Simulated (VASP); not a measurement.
MgBe3S4: relaxation of cell and atoms with r2SCAN

Crystal: MgBe3S4.

```
Be S Mg
1.0
     5.09243    0.00000    0.00000
     0.00000    5.09243    0.00000
     0.00000    0.00000    5.09243
Be S Mg
3 4 1
Direct
  0.50000 0.00000 0.00000
  0.00000 0.50000 0.00000
  0.00000 0.00000 0.50000
  0.76845 0.23155 0.23155
  0.23155 0.76845 0.23155
  0.23155 0.23155 0.76845
  0.76845 0.76845 0.76845
  0.50000 0.50000 0.50000
```

```yaml
Program: VASP 6.6.1
Task: relaxation of cell and atoms
Functional: r2SCAN
Potentials_or_basis: VASP PAW PBE potentials, release 64 (Be, S, Mg)
Cutoff: 660 eV
k_mesh: 4 × 4 × 4
Occupations: fermi-dirac, width 0.02 eV
Spin: no spin polarisation
Dipole_correction: no
Further_INCAR_settings: ALGO = Normal; EDIFF = 1e-07; IBRION = 2; EDIFFG = -0.005; NSW = 80; ISIF = 3
```

* Relaxed volume: 16.39 Å³/atom
* Relaxed cell: a = 5.080 Å, b = 5.080 Å, c = 5.080 Å, α = 90.00°, β = 90.00°, γ = 90.00°
* Space group after relaxing (to 0.1 Å): P-43m (No. 215)
* Energy gained by relaxing: 0.4 meV/atom
* Ionic steps: 5
* Pressure after relaxing: 0.0 GPa
* Band gap on the k mesh: 3.70 eV

Step by step:
| step | energy change (eV) | largest force (eV/Å) | pressure (GPa) | volume (Å³) |
| --- | --- | --- | --- | --- |
| 1 | 0.0000 | 0.1238 | -0.62 | 132.06 |
| 2 | -0.0033 | 0.0144 | 0.20 | 130.84 |
| 3 | -0.0034 | 0.0293 | 0.09 | 131.00 |
| 4 | -0.0034 | 0.0269 | 0.11 | 130.98 |
| 5 | -0.0035 | 0.0003 | 0.03 | 131.11 |

Final structure:
```
Be S Mg
1.0
     5.08019    0.00000    0.00000
     0.00000    5.08019    0.00000
     0.00000    0.00000    5.08019
Be S Mg
3 4 1
Cartesian
  2.5401 0.0000 0.0000
  0.0000 2.5401 0.0000
  0.0000 0.0000 2.5401
  3.8999 1.1803 1.1803
  1.1803 3.8999 1.1803
  1.1803 1.1803 3.8999
  3.8999 3.8999 3.8999
  2.5401 2.5401 2.5401
```

Levels at points of the mesh, in eV from the valence-band top:
| k point | band 13 | band 14 | band 15 | band 16 | band 17 | band 18 | band 19 | band 20 |
| --- | --- | --- | --- | --- | --- | --- | --- | --- |
| (0.00, 0.00, 0.00) | -2.20 | 0.00 | 0.00 | 0.00 | 3.70 | 3.70 | 3.70 | 5.22 |
| (0.50, 0.00, 0.00) | -1.70 | -1.70 | -0.77 | -0.77 | 4.85 | 5.46 | 6.50 | 6.51 |
| (0.50, 0.50, 0.00) | -1.53 | -0.97 | -0.58 | -0.58 | 6.07 | 6.07 | 6.50 | 6.60 |
| (0.50, 0.50, 0.50) | -0.99 | -0.45 | -0.45 | -0.45 | 5.40 | 5.40 | 5.40 | 6.56 |

Run time: 4.8 min on 1 thread of Intel(R) Xeon(R) 6975P-C (Granite Rapids) (shared host), peak memory 0.38 GiB.

Caveat: the PAW data sets were made with another functional, which shifts forces and pressure a little. A k mesh can miss the band edges.
